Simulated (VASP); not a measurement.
Set up this calculation in VASP 6.6.1, as the native input.

| Quantity | Value |
| --- | --- |
| Task | single point |
| Functional | LDA |
| Potentials or basis | VASP PAW LDA potentials, release 64 (Si, Cl) |
| Cutoff | 400 eV |
| k mesh | 9 × 9 × 1 |
| Occupations | gaussian, width 0.03 eV |
| Spin | no spin polarisation |
| Dipole correction | yes |
| Further INCAR settings | ALGO = Normal; EDIFF = 1e-06; NBANDS = 39; NELMDL = -8 |

The structure of Si5Cl lies in POSCAR:

```
Si5Cl
1.0
    3.8196840304     -0.0000000286      0.0000000000
   -1.9098419904      3.3079434191      0.0000000000
    0.0000000000      0.0000000000     31.4146874696
Si Cl
10 2
Direct
    0.0000000000      0.0000000000      0.2895980425
    0.6666666667      0.3333333333      0.3138385546
    0.6666666667      0.3333333333      0.3883717153
    0.3333333333      0.6666666667      0.4131915776
    0.3333333333      0.6666666667      0.4876083779
    0.0000000000      0.0000000000      0.5123923336
    0.0000000000      0.0000000000      0.5868089339
    0.6666666667      0.3333333333      0.6116288730
    0.6666666667      0.3333333333      0.6861617826
    0.3333333333      0.6666666667      0.7104023687
    0.3333333333      0.6666666667      0.7758008271
    0.0000000000      0.0000000000      0.2241997743
```

The input as run:

INCAR

```
PREC = Accurate
ENCUT = 400
EDIFF = 1E-6
ISMEAR = 0
SIGMA = 0.03
LREAL = F
LASPH = T
NELM = 120
ALGO = Normal
ISIF = 2
LWAVE = F
LCHARG = F
LDIPOL = T
IDIPOL = 3
DIPOL = 0.5 0.5 0.500
NBANDS = 39
GGA_COMPAT = F
NELMDL = -8
```

KPOINTS

```
Automatic mesh
0
Gamma
  9 9 1
```

Potentials or basis: VASP PAW LDA potentials, release 64 (Si, Cl).

Run with:

```bash
$ cat potpaw_LDA.64/Si/POTCAR potpaw_LDA.64/Cl/POTCAR > POTCAR
$ mpirun -np 1 vasp_std > vasp.out
```

It gave:

```json
{
  "Largest force": "0.030 eV/Å",
  "Band gap on the k mesh": "0.66 eV (least direct gap 1.49 eV)"
}
```

Wall time 5.1 min on 1 thread of AMD EPYC (Zen 3) (shared host), peak memory 0.32 GiB.
